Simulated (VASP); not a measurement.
Cs, 1 atom in the cell. Symmetry: Fm-3m, No. 225, cubic system. The conventional cell has a = 6.238 Å, b = 6.238 Å, c = 6.238 Å, α = 90.00°, β = 90.00°, γ = 90.00°. Cs (site symmetry m-3m) has 12 Cs at 4.41 Å within 5.8 Å. This isn't the form of Cs at room conditions, which is bcc.

- Program: VASP 6.6.1
- Task: single point
- Functional: LDA
- Potentials or basis: VASP PAW LDA potentials, release 64 (Cs_sv)
- Cutoff: 500 eV
- k mesh: 12 × 12 × 12
- Occupations: gaussian, width 0.1 eV
- Spin: no spin polarisation
- Dipole correction: no
- Further INCAR settings: ALGO = Normal; EDIFF = 1e-06; NBANDS = 10

Potentials or basis: VASP PAW LDA potentials, release 64 (Cs_sv).

Launch:

```bash
$ cat potpaw_LDA.64/Cs_sv/POTCAR > POTCAR
$ mpirun -np 1 vasp_std > vasp.out
```

Hardware: 1 thread of Intel Xeon 8481C (shared host).

Estimate the wall time of this run.

Run time: 15 s on 1 thread of Intel Xeon 8481C (shared host), peak memory 0.17 GiB. Counts: scf iterations 9, k points 72.
